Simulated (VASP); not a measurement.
Runs of VASP 6.6.1 on P. The structure is that of space group C2/m (No. 12), or close to it. The cells are those of the table. 

| cell | gap on the mesh (eV) | pressure (GPa) | largest force (eV/Å) |
| --- | --- | --- | --- |
| a = 6.297, b = 6.297, c = 5.835 Å, angles 90.1, 90.1, 83.3°, 8 atoms | (c) | (a) | 1.84 |
| a = 6.297, b = 6.297, c = 5.557 Å, angles 90.1, 90.1, 83.3°, 8 atoms | 3.34 | 2.2 | 1.06 |
| a = 6.458, b = 6.458, c = 5.418 Å, angles 90.1, 90.1, 83.3°, 8 atoms | 3.39 | 0.7 | 0.88 |
| a = 6.297, b = 6.297, c = 5.696 Å, angles 90.1, 90.1, 83.3°, 8 atoms | (b) | 0.9 | 0.95 |

Alike in all rows: task single point; level r2SCAN; potentials or basis VASP PAW PBE potentials, release 64 (P); no spin polarisation; k mesh 4 × 4 × 4; cutoff (eV) 520; smearing gaussian 0.05 eV.

Task: Estimate the missing entries.

Result: (a) -0.2; (b) 3.29; (c) 3.23.

Caveats: the PAW data sets were made with another functional, which shifts forces and pressure a little; the stress differs along the axes, from -5 to 2 GPa (at least some runs); the stress differs along the axes, from -3 to 3 GPa (at least some runs).

A k mesh can miss the band edges.

Timing: 4 timed runs behind this (r2SCAN single point; inputs of 8 atoms) took 5 to 7.5 min of wall time each, on one MPI rank of AMD EPYC 9R45 (Zen 5). Launch command: `mpirun -np 1 vasp_std > vasp.out`. The hosts were shared, so the times are rough.
